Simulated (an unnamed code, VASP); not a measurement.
Given: the input of a run of VASP 6.6.1 on Pb.

Contents of INCAR:

```
SYSTEM = Pb
PREC     = Accurate       ! precision mode
ENCUT    = 520            ! plane-wave cutoff, eV
EDIFF    = 1E-6           ! SCF threshold, eV
ISMEAR   = -1             ! smearing method
SIGMA    = 0.05           ! smearing width, eV
LREAL    = .FALSE.        ! projectors in reciprocal space
LASPH    = .TRUE.         ! aspherical terms in the spheres
NELM     = 150            ! most SCF steps
ALGO     = Fast           ! electronic algorithm
ISIF     = 2              ! what is computed and relaxed
LWAVE    = .FALSE.        ! write WAVECAR
LCHARG   = .FALSE.        ! write CHGCAR
LNONCOLLINEAR= .TRUE.         ! non-collinear magnetism
MAGMOM   = 0 0 0          ! initial moments
LORBIT   = 11             ! projections on sites
LSORBIT  = .TRUE.         ! spin-orbit coupling
GGA_COMPAT= .FALSE.      
LORBMOM  = .TRUE.       
NBANDS   = 25             ! bands
```

File KPOINTS:

```
Automatic mesh
0
G
  9 9 9
  0 0 0
```

The input POSCAR:

```
Pb
1.0
    0.0000000000      2.4584086270      2.4584086270
    2.4584086270      0.0000000000      2.4584086270
    2.4584086270      2.4584086270      0.0000000000
Pb
1
Direct
    0.0000000000      0.0000000000      0.0000000000
```

Potentials or basis: VASP PAW LDA potentials, release 64 (Pb_d).

Run with:

```console
$ cat potpaw_LDA.64/Pb_d/POTCAR > POTCAR
$ mpirun -np 1 vasp_ncl > vasp.out
```

Question: Translate it to the unnamed code. Potentials there: unnamed-code PAW.

Answer: As run (the cutoff follows the program's own potentials):

File input.yaml:

```yaml
crystal:
  lattice:
    - [0.0, 2.458408627, 2.458408627]
    - [2.458408627, 0.0, 2.458408627]
    - [2.458408627, 2.458408627, 0.0]
  atoms:
    - { symbol: Pb, position: [0.0, 0.0, 0.0] }
hamiltonian:
  xc: lda
  pseudopotentials: { kind: paw_fr }
magnetization:
  noncollinear: true
  spin_orbit: true
kpoints:
  mp_grid: { grid: [9, 9, 9] }
scf:
  occupations: { method: fermi_dirac, width: 0.05 }
output:
  forces: true
  stress: true
  eigenvalues: true
```

Potentials or basis: unnamed-code PAW.

Run with:

```console
$ dft run input.yaml --threads 2 --pin off --max-ram 5120MiB --backend cpu --events-out ev --progress --plain --runs-dir out
```

Both were run:

|  | VASP | unnamed code | unnamed code less VASP |
| --- | --- | --- | --- |
| pressure (GPa) | -1.1 | -1.3 | -0.22 |

LDA's correlation is that of Perdew and Zunger in VASP and of Perdew and Wang (1992) in the unnamed code.

Time and hardware:

- unnamed code: 2.5 s of wall time on 2 threads of an Arm Neoverse V1, started by `dft run input.yaml --threads 2 --pin off --max-ram 5120MiB --backend cpu --events-out ev --progress --plain --runs-dir out`.

Each time is that of a single run on a shared host, so it is rough. A time includes anything else that the run computed. The unnamed code was a development build.
